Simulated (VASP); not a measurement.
Input of a VASP 6.6.1 run:

The input INCAR:

```
PREC = Accurate ; ENCUT = 400
EDIFF = 1E-6 ; ISMEAR = 0
SIGMA = 0.03 ; LREAL = False
LASPH = True ; NELM = 120
ALGO = Normal ; ISIF = 2
LWAVE = False ; LCHARG = False
LDIPOL = True ; IDIPOL = 3
DIPOL = 0.5 0.5 0.286 ; GGA = CA
NBANDS = 18 ; GGA_COMPAT = False
NELMDL = -8
```

Contents of KPOINTS:

```
regular mesh
0
Gamma
  12 12 1
```

File POSCAR:

```
PtSe2
1.0
    3.6727512292      0.0000000000      0.0000000000
   -1.8363756146      3.1806958662      0.0000000000
    0.0000000000      0.0000000000     29.0400000030
Se Pt
2 1
Direct
    0.3333333333      0.6666666667      0.2417022227
    0.6666666667      0.3333333333      0.3306118268
    0.0000000000      0.0000000000      0.2861570248
```

Potentials or basis: VASP PAW LDA potentials, release 64 (Se, Pt).

Command:

```sh
$ cat potpaw_LDA.64/Se/POTCAR potpaw_LDA.64/Pt/POTCAR > POTCAR
$ mpirun -np 1 vasp_std > vasp.out
```

Task: Predict the band gap on the k mesh.

Result: 1.37 eV (least direct gap 1.63 eV).

Task: Predict the largest force.

Result: 0.053 eV/Å.

Forces on the atoms (eV/Å):
```
Se   0.000  0.000 -0.053
Se   0.000  0.000  0.053
Pt   0.000  0.000  0.000
```

Caveat: spin-orbit coupling is left out, which moves the levels of the heavy elements.

Run time: the LDA single point behind this (3 atoms in its input) took 2.9 min of wall time on one MPI rank of Intel Xeon (Emerald Rapids). The host was shared with other jobs.
